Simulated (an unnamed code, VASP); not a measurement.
# AlNi in VASP and in the unnamed code

The input INCAR:

```
SYSTEM = AlNi
PREC = Accurate ; ENCUT = 520
EDIFF = 1E-6 ; ISMEAR = 0
SIGMA = 0.15 ; LREAL = .FALSE.
LASPH = .TRUE. ; NELM = 80
ALGO = Fast ; ISIF = 2
LWAVE = .FALSE. ; LCHARG = .TRUE.
GGA = PE ; LELF = .TRUE.
LVHAR = .TRUE. ; NBANDS = 14
```

KPOINTS

```
regular mesh
0
G
  24 24 26
  0 0 0
```

POSCAR

```
AlNi
1.0
    2.3639728847     -1.3653627903     -0.0544045528
    2.3639728847      1.3653627903     -0.0544045528
   -1.4855378209      0.0000000000      3.9390445834
Al Ni
1 1
Direct
    0.0000000000      0.0000000000      0.0000000000
    0.4850548714      0.4850548714      0.4850548714
```

Input for the unnamed code:

```yaml
crystal:
  lattice:
    - [2.3639728847, -1.3653627903, -0.0544045528]
    - [2.3639728847, 1.3653627903, -0.0544045528]
    - [-1.4855378209, 0.0, 3.9390445834]
  atoms:
    - { symbol: Al, position: [0.0, 0.0, 0.0] }
    - { symbol: Ni, position: [0.4850548714, 0.4850548714, 0.4850548714] }
basis:
  ecutwfc: 420
kpoints:
  mp_grid: { grid: [24, 24, 26] }
hamiltonian:
  xc: pbe
scf:
  occupations: { method: gaussian, width: 0.15 }
output:
  forces: true
  stress: true
  eigenvalues: true
  write_density: true
  write_potential: true
  elf: true
  volumetric_format: npy
```

Change from the starting cell: all Ni atoms moved +0.075 Å, as atom 2 towards its neighbour atom 1 (Al) at 2.509 Å.

Alike in both runs: task single point; functional PBE; k mesh 24 × 24 × 26; occupations gaussian, width 0.15 eV; no spin polarisation.

|  | VASP | unnamed code |
| --- | --- | --- |
| version | VASP 6.6.1 | unnamed code |
| potentials or method | VASP PAW PBE potentials, release 64 (Al, Ni) | scalar-relativistic, plane waves, PAW |
| plane-wave cutoff (eV) | 520 | 420 |
| valence electrons in the cell | 13 | 21 |

```tsv
	VASP	unnamed code	unnamed code less VASP
gap on the k mesh at the Fermi level (eV)	none	none	-
pressure (GPa)	0.3	0.4	+0.06
traceless stress, the component that is largest in VASP (GPa)	0.34	0.34	+0.003
rms of the force components (eV/Å)	0.278	0.276	-0.0016
```

Atom by atom the forces differ by 0.002 eV/Å (rms over components). A gap of «none» marks a metal or a gap that the smearing closes. The functional is the same, so the differences come from potentials, cutoffs and numerics. VASP's potentials hold 13 valence electrons a cell and the unnamed code's 21, so a difference there can come from the potentials and not from the codes.

Run times:

|  | VASP | unnamed code |
| --- | --- | --- |
| wall time | not given | 178 s |
| run on | 1 core | 1 thread |
| processor | Intel Xeon 8259CL | Intel Xeon Platinum 8259CL (Skylake/Cascade Lake) |
| launch command | `mpirun -np 1 vasp_std > vasp.out` | `dft run input.yaml --threads 1 --pin off --max-ram 2560MiB --backend cpu --events-out ev --progress --plain --runs-dir out` |

Each run was timed once on a host shared with other jobs, which can slow it. A time includes anything else that the run computed. The unnamed code was a development build. These times show the scale of the cost.
